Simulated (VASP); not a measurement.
Wanted: the native input for a VASP 6.6.1 run.

- Task: relaxation of cell and atoms
- Functional: PBE
- Potentials or basis: VASP PAW PBE potentials, release 64 (Ti_sv, Se)
- Cutoff: 600 eV
- k mesh: 8 × 8 × 8
- Occupations: fermi-dirac, width 0.05 eV
- Spin: no spin polarisation
- Dipole correction: no
- Further INCAR settings: ALGO = Normal; EDIFF = 1e-06; IBRION = 2; EDIFFG = -0.01; NSW = 60; ISIF = 3

The structure of TiSe lies in POSCAR:

```
TiSe
1.0
    3.4034008100      0.0000000000      0.0000000000
    0.0000000000      3.4034008100      0.0000000000
    0.0000000000      0.0000000000      3.4034008100
Ti Se
1 1
Direct
    0.0000000000      0.0000000000      0.0000000000
    0.5000000000      0.5000000000      0.5000000000
```

These files were run (other wordings do the same):

INCAR

```
SYSTEM = TiSe
ALGO = Normal ; EDIFF = 1E-6
EDIFFG = -0.01 ; ENCUT = 600
GGA = PE ; IBRION = 2
ISIF = 3 ; ISMEAR = -1
LASPH = .True. ; LCHARG = .False.
LREAL = .False. ; LWAVE = .False.
NELM = 100 ; NSW = 60
PREC = Accurate ; SIGMA = 0.05
```

KPOINTS

```
k-points
0
Gamma
  8 8 8
  0 0 0
```

Potentials or basis: VASP PAW PBE potentials, release 64 (Ti_sv, Se).

Command:

```console
$ cat potpaw_PBE.64/Ti_sv/POTCAR potpaw_PBE.64/Se/POTCAR > POTCAR
$ mpirun -np 1 vasp_std > vasp.out
```

It gave:

| Item | Value |
| --- | --- |
| Relaxed volume | 16.46 Å³/atom |
| Relaxed cell | a = 3.205 Å, b = 3.205 Å, c = 3.205 Å, α = 90.00°, β = 90.00°, γ = 90.00° |
| Space group after relaxing (to 0.05 Å) | Pm-3m (No. 221) |
| Energy gained by relaxing | 169.2 meV/atom |
| Ionic steps | 3 |
| Pressure after relaxing | -0.1 GPa |
| Band gap on the k mesh | zero (band 9 reaches 11.42 eV, above the bottom of band 10 at 7.50 eV) |

Caveat: the volume moved by over 15 % at a fixed basis, so the end points are rough.

Wall time 33 s on 1 thread of Intel(R) Xeon(R) 6975P-C (Granite Rapids) (shared host), peak memory 0.17 GiB.
